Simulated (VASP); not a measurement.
# Cd4Te3O (Pmm2) in VASP: single point with PBE

Aim: the single point of Cd4Te3O with PBE.

All numbers are computed with VASP 6.6.1; they aren't measurements. Logs are shortened: lines on timing, memory, paths and dates and some standing lists are left out, and cuts for length are marked.

## (1) The cell of the first run

Symmetry: Pmm2, No. 25, orthorhombic system. Conventional cell: a = 4.251 Å, b = 4.337 Å, c = 11.455 Å, α = 90.00°, β = 90.00°, γ = 90.00°. Within 2.8 Å of Cd (site symmetry mm2) lie 1 O at 2.10 Å. Cd (site symmetry mm2) has 5 Te at 2.92 to 3.04 Å and 2 O at 3.19 Å and 2 Cd at 3.24 Å within 3.8 Å. Cd (site symmetry mm2) has 3 Te at 2.80 to 3.09 Å and 4 O at 3.04 Å and 6 Cd at 3.24 to 3.68 Å within 3.7 Å. Cd (site symmetry mm2) has 5 Te at 2.95 to 3.04 Å within 3.9 Å. Within 3.8 Å of Te (site symmetry mm2) lie 5 Cd at 2.92 to 3.04 Å. Te (site symmetry mm2) has 5 Cd at 2.80 to 3.12 Å within 3.7 Å. Te (site symmetry mm2) has 7 Cd at 2.95 to 3.09 Å and 2 O at 3.10 Å within 3.9 Å. O (site symmetry mm2) has 1 Cd at 2.10 Å within 2.8 Å.

The cell was generated, and may not be a known phase.

## (2) Single point, PBE

INCAR

```
SYSTEM = Cd4Te3O
  PREC = Accurate
  ENCUT = 600
  EDIFF = 1E-6
  ISMEAR = 0
  SIGMA = 0.15
  LREAL = .False.
  LASPH = .True.
  NELM = 120
  ALGO = Normal
  ISIF = 2
  LWAVE = .False.
  LCHARG = .True.
  GGA = PE
  LELF = .True.
  LVHAR = .True.
  NBANDS = 46
  GGA_COMPAT = .False.
```

KPOINTS

```
Automatic mesh
0
Gamma
  3 3 1
  0 0 0
```

POSCAR

```
Cd4Te3O
1.0
    4.3367491045      0.0000000000      0.0000000000
    0.0000000000      4.2514814844      0.0000000000
    0.0000000000      0.0000000000     11.4552902502
Cd Te O
4 3 1
Direct
    0.0000000000      0.0000000000      0.2940476588
    0.0000000000      0.5000000000      0.9024789119
    0.5000000000      0.5000000000      0.1122446980
    0.5000000000      0.0000000000      0.6597162920
    0.0000000000      0.5000000000      0.6475688857
    0.5000000000      0.5000000000      0.3565523753
    0.5000000000      0.0000000000      0.9169422394
    0.0000000000      0.0000000000      0.1104509589
```

Potentials or basis: VASP PAW PBE potentials, release 64 (Cd, Te, O).

Run with:

```console
$ cat potpaw_PBE.64/Cd/POTCAR potpaw_PBE.64/Te/POTCAR potpaw_PBE.64/O/POTCAR > POTCAR
$ mpirun -np 1 vasp_std > vasp.out
```

OUTCAR:

```text
SYSTEM = Cd4Te3O
   PREC = Accurate
   ENCUT = 600
   EDIFF = 1E-6
   ISMEAR = 0
   LREAL = .False.
   LASPH = .True.
   NELM = 120
   ISIF = 2
   GGA = PE

 ion  position               nearest neighbor table
   1  0.000  0.000  0.294-   8 2.10   6 3.12   6 3.12   6 3.12   6 3.12   3 3.68   3 3.68   3 3.68
                             3 3.68
   2  0.000  0.500  0.902-   5 2.92   7 3.04   7 3.04   7 3.04   7 3.04   3 3.24   3 3.24
   3  0.500  0.500  0.112-   6 2.80   7 3.09   7 3.09   2 3.24   2 3.24   1 3.68   1 3.68   1 3.68
                             1 3.68
   4  0.500  0.000  0.660-   7 2.95   5 3.04   5 3.04   5 3.04   5 3.04
   5  0.000  0.500  0.648-   2 2.92   4 3.04   4 3.04   4 3.04   4 3.04
   6  0.500  0.500  0.357-   3 2.80   1 3.12   1 3.12   1 3.12   1 3.12
   7  0.500  0.000  0.917-   4 2.95   2 3.04   2 3.04   2 3.04   2 3.04   3 3.09   3 3.09
   8  0.000  0.000  0.110-   1 2.10

  LATTYP: Found a simple orthorhombic cell.
 ALAT       =     4.2514814844
 B/A-ratio  =     1.0200559782
 C/A-ratio  =     2.6944231775

  Lattice vectors:

 A1 = (   0.0000000000,  -4.2514814844,   0.0000000000)
 A2 = (   4.3367491045,   0.0000000000,   0.0000000000)
 A3 = (   0.0000000000,   0.0000000000,  11.4552902502)

Analysis of symmetry for initial positions (statically):
=====================================================================
 Subroutine PRICEL returns:
 Original cell was already a primitive cell.

 Routine SETGRP: Setting up the symmetry group for a
 simple orthorhombic supercell.

 Subroutine GETGRP returns: Found  4 space group operations
 (whereof  4 operations were pure point group operations)
 out of a pool of  8 trial point group operations.

The static configuration has the point symmetry C_2v.

Analysis of symmetry for dynamics (positions and initial velocities):
=====================================================================
 Subroutine PRICEL returns:
 Original cell was already a primitive cell.

 Routine SETGRP: Setting up the symmetry group for a
 simple orthorhombic supercell.

 Subroutine GETGRP returns: Found  4 space group operations
 (whereof  4 operations were pure point group operations)
 out of a pool of  8 trial point group operations.

The dynamic configuration has the point symmetry C_2v.

 Subroutine INISYM returns: Found  4 space group operations
 (whereof  4 operations are pure point group operations),
 and found     1 'primitive' translations

----------------------------------------------------------------------------------------

                                     Primitive cell

  volume of cell :     211.2082

  direct lattice vectors                    reciprocal lattice vectors
     4.336749104  0.000000000  0.000000000     0.230587469  0.000000000  0.000000000
     0.000000000  4.251481484  0.000000000     0.000000000  0.235212126  0.000000000
     0.000000000  0.000000000 11.455290250     0.000000000  0.000000000  0.087295911

  length of vectors
     4.336749104  4.251481484 11.455290250     0.230587469  0.235212126  0.087295911

  position of ions in fractional coordinates (direct lattice)
     0.000000000  0.000000000  0.294047659
     0.000000000  0.500000000  0.902478912
     0.500000000  0.500000000  0.112244698
     0.500000000  0.000000000  0.659716292
     0.000000000  0.500000000  0.647568886
     0.500000000  0.500000000  0.356552375
     0.500000000  0.000000000  0.916942239
     0.000000000  0.000000000  0.110450959

  ion indices of the primitive-cell ions
   primitive index   ion index
                 1           1
                 2           2
                 3           3
                 4           4
                 5           5
                 6           6
                 7           7
                 8           8

----------------------------------------------------------------------------------------

 KPOINTS: Automatic mesh

Automatic generation of k-mesh.
 Grid dimensions read from file:
 generate k-points for:    3    3    1

 Generating k-lattice:

  Cartesian coordinates                     Fractional coordinates (reciprocal lattice)
     0.076862490  0.000000000  0.000000000     0.333333333  0.000000000  0.000000000
     0.000000000  0.078404042  0.000000000     0.000000000  0.333333333  0.000000000
     0.000000000  0.000000000  0.087295911     0.000000000  0.000000000  1.000000000

  Length of vectors
     0.076862490  0.078404042  0.087295911

  Shift w.r.t. Gamma in fractional coordinates (k-lattice)
     0.000000000  0.000000000  0.000000000

 Subroutine IBZKPT returns following result:
 ===========================================

 Found      4 irreducible k-points:

 Following reciprocal coordinates:
            Coordinates               Weight
  0.000000  0.000000  0.000000      1.000000
  0.333333  0.000000  0.000000      2.000000
  0.000000  0.333333  0.000000      2.000000
  0.333333  0.333333  0.000000      4.000000
   k-points           NKPTS =      4   k-points in BZ     NKDIM =      4   number of bands    NBANDS=     46
   number of dos      NEDOS =    301   number of ions     NIONS =      8
   total plane-waves  NPLWV = 124416
   dimension x,y,z NGX =    36 NGY =   36 NGZ =   96
   dimension x,y,z NGXF=    72 NGYF=   72 NGZF=  192
   ions per type =               4   3   1
   NGX,Y,Z   is equivalent  to a cutoff of  13.80, 14.08, 13.93 a.u.
   NGXF,Y,Z  is equivalent  to a cutoff of  27.60, 28.15, 27.86 a.u.
 SYSTEM =  Cd4Te3O
   PREC   = accura    normal or accurate (medium, high low for compatibility)
   ISTART =      0    job   : 0-new  1-cont  2-samecut
   ICHARG =      2    charge: 1-file 2-atom 10-const
   ISPIN  =      1    spin polarized calculation?
   LNONCOLLINEAR =      F non collinear calculations
   LSORBIT =      F    spin-orbit coupling
   LASPH  =      T    aspherical Exc in radial PAW
   ENCUT  =  600.0 eV  44.10 Ry    6.64 a.u.   8.66  8.49 22.88*2*pi/ulx,y,z
   NELM   =    120;   NELMIN=  2; NELMDL= -5     # of ELM steps
   EDIFF  = 0.1E-05   stopping-criterion for ELM
   LREAL  =      F    real-space projection
   EDIFFG = 0.1E-04   stopping-criterion for IOM
   NSW    =      0    number of steps for IOM
   IBRION =     -1    ionic relax: 0-MD 1-quasi-New 2-CG
   NFREE  =      0    steps in history (QN), initial steepest desc. (CG)
   ISIF   =      2    stress and relaxation
   ISYM   =      2    0-nonsym 1-usesym 2-fastsym
   POTIM  = 0.5000    time-step for ionic-motion
   TEBEG  =    0.0;   TEEND  =   0.0 temperature during run
   PSTRESS=    0.0 pullay stress
   NELECT =      72.0000    total number of electrons
   NUPDOWN=      -1.0000    fix difference up-down
   EMIN   =  10.00;   EMAX   =-10.00  energy-range for DOS
   EFERMI =   0.00;   METHOD = LEGACY
   ISMEAR =     0;   SIGMA  =   0.15  broadening in eV -4-tet -1-fermi 0-gaus
   EFERMI_NEDOS =   21; number of points for ismear=-14 and -15
   IALGO  =     38    algorithm
   IMIX   =      4    mixing-type and parameters
     AMIX     =   0.40;   BMIX     =  1.00
     AMIX_MAG =   1.60;   BMIX_MAG =  1.00
  volume/ion in A,a.u.               =      26.40       178.16
  Fermi-wavevector in a.u.,A,eV,Ry     =   1.143621  2.161130 17.794636  1.307869
  Thomas-Fermi vector in A             =   2.280316
   LORBIT       =      0    0 simple, 1 ext, 2 COOP (PROOUT), +10 PAW based schemes
   GGA     = PE    functional components
   LHFCALC =     F    Hartree Fock is set to
   AEXX    =    0.0000 exact exchange contribution
   IVDW    =     0    specifies the selected vdW correction
   LEPSILON=     F    determine dielectric tensor
   LRPA    =     F    only Hartree local field effects (RPA)
 non-spin polarized calculation
 Gauss-broadening in eV      SIGMA  =   0.15
  energy-cutoff  :      600.00
  volume of cell :      211.21
 maximum number of plane-waves:      7063
 NGX is ok and might be reduce to    36

 number of electron      72.0000002 magnetization

 Free energy of the ion-electron system (eV)
  ---------------------------------------------------
  ext. energy  EPLUGINS =         0.00000000
  ---------------------------------------------------
  free energy    TOTEN  =       -18.38604893 eV

  energy without entropy =      -18.36511984  energy(sigma->0) =      -18.37558439

 E-fermi :   3.4055     XC(G=0):  -9.6134

 val. band max:        3.4016539621   @ k =   0.0000   0.3333   0.0000
 cond. band min:       3.7111785924   @ k =   0.0000   0.0000   0.0000
 fundamental gap:      0.3095246303
 Fermi energy:         3.4054622533

 k-point     1 :       0.0000    0.0000    0.0000
  band No.  band energies     occupation
      1     -12.7832      2.00000
      2      -8.3723      2.00000
      3      -7.8788      2.00000
      4      -7.6290      2.00000
      5      -5.4034      2.00000
      6      -5.3569      2.00000
[... 38 lines left out ...]
     45       9.3051      0.00000
     46       9.5057      0.00000

 k-point     2 :       0.3333    0.0000    0.0000
  band No.  band energies     occupation
      1     -12.7465      2.00000
      2      -7.9834      2.00000
      3      -7.5257      2.00000
      4      -7.3709      2.00000
      5      -5.4419      2.00000
      6      -5.3958      2.00000
[... 38 lines left out ...]
     45       8.2913      0.00000
     46       8.3944      0.00000

 k-point     3 :       0.0000    0.3333    0.0000
  band No.  band energies     occupation
      1     -12.7528      2.00000
      2      -7.8946      2.00000
      3      -7.5702      2.00000
      4      -7.2754      2.00000
      5      -5.4309      2.00000
      6      -5.4252      2.00000
[... 38 lines left out ...]
     45       8.1910      0.00000
     46       8.4164      0.00000

 k-point     4 :       0.3333    0.3333    0.0000
  band No.  band energies     occupation
      1     -12.7312      2.00000
      2      -7.8339      2.00000
      3      -7.4754      2.00000
      4      -7.2784      2.00000
      5      -5.4019      2.00000
      6      -5.3185      2.00000
[... 38 lines left out ...]
     45       9.2143      0.00000
     46       9.4618      0.00000

------------------------ aborting loop because EDIFF is reached ----------------------------------------

  FORCE on cell =-STRESS in cart. coord.  units (eV):
  Direction    XX          YY          ZZ          XY          YZ          ZX
  --------------------------------------------------------------------------------------
  -------------------------------------------------------------------------------------
  Total        0.6389502      0.4401402      0.7603044      0.0000000      0.0000000      0.0000000
  in kB        4.8469320      3.3388043      5.7674970      0.0000000      0.0000000      0.0000000
  external PRESSURE =       4.6510778 kB  Pullay stress =       0.0000000 kB

 VOLUME and BASIS-vectors are now :
 -----------------------------------------------------------------------------
  energy-cutoff  :      600.00
  volume of cell :      211.21
      direct lattice vectors                 reciprocal lattice vectors
     4.336749104  0.000000000  0.000000000     0.230587469  0.000000000  0.000000000
     0.000000000  4.251481484  0.000000000     0.000000000  0.235212126  0.000000000
     0.000000000  0.000000000 11.455290250     0.000000000  0.000000000  0.087295911

 POSITION                                       TOTAL-FORCE (eV/Angst)
 -----------------------------------------------------------------------------------
      0.00000      0.00000      3.36840         0.000000      0.000000      0.165521
      0.00000      2.12574     10.33816         0.000000      0.000000     -0.002173
      2.16837      2.12574      1.28580         0.000000      0.000000     -0.003346
      2.16837      0.00000      7.55724         0.000000      0.000000     -0.017000
      0.00000      2.12574      7.41809         0.000000      0.000000     -0.027484
      2.16837      2.12574      4.08441         0.000000      0.000000      0.025666
      2.16837      0.00000     10.50384         0.000000      0.000000      0.021862
      0.00000      0.00000      1.26525         0.000000      0.000000     -0.163046
 -----------------------------------------------------------------------------------
    total drift:                                0.000000     -0.000000     -0.000651

  FREE ENERGIE OF THE ION-ELECTRON SYSTEM (eV)
  ---------------------------------------------------
  free  energy   TOTEN  =       -18.3860489321 eV

  energy  without entropy=      -18.3651198437  energy(sigma->0) =      -18.37558439
```

Run time: 83 s. Hardware: 1 thread of Intel Xeon 8481C, shared host; peak memory 0.36 GiB.

Results:

| Item | Value |
| --- | --- |
| Free energy | -18.3860 eV |
| Pressure | 0.5 GPa |
| Largest force | 0.166 eV/Å |
| Band gap on the k mesh | zero (bands 36 and 37 overlap by 0.42 eV) |

Forces on the atoms (eV/Å):
```
Cd   0.000  0.000  0.166
Cd   0.000  0.000 -0.002
Cd   0.000  0.000 -0.003
Cd   0.000  0.000 -0.017
Te   0.000  0.000 -0.027
Te   0.000  0.000  0.026
Te   0.000  0.000  0.022
O    0.000  0.000 -0.163
```

Stress tensor (GPa, compression positive):
```
0.48 0.00 0.00
0.00 0.33 0.00
0.00 0.00 0.58
```

Caveat: the k points lie up to 0.55 Å⁻¹ apart; semilocal functionals underestimate gaps, and a narrow one can read as zero; spin-orbit coupling is left out, which moves the levels of the heavy elements.

The gap in the log of VASP goes by the Fermi energy; the results here count the filled bands.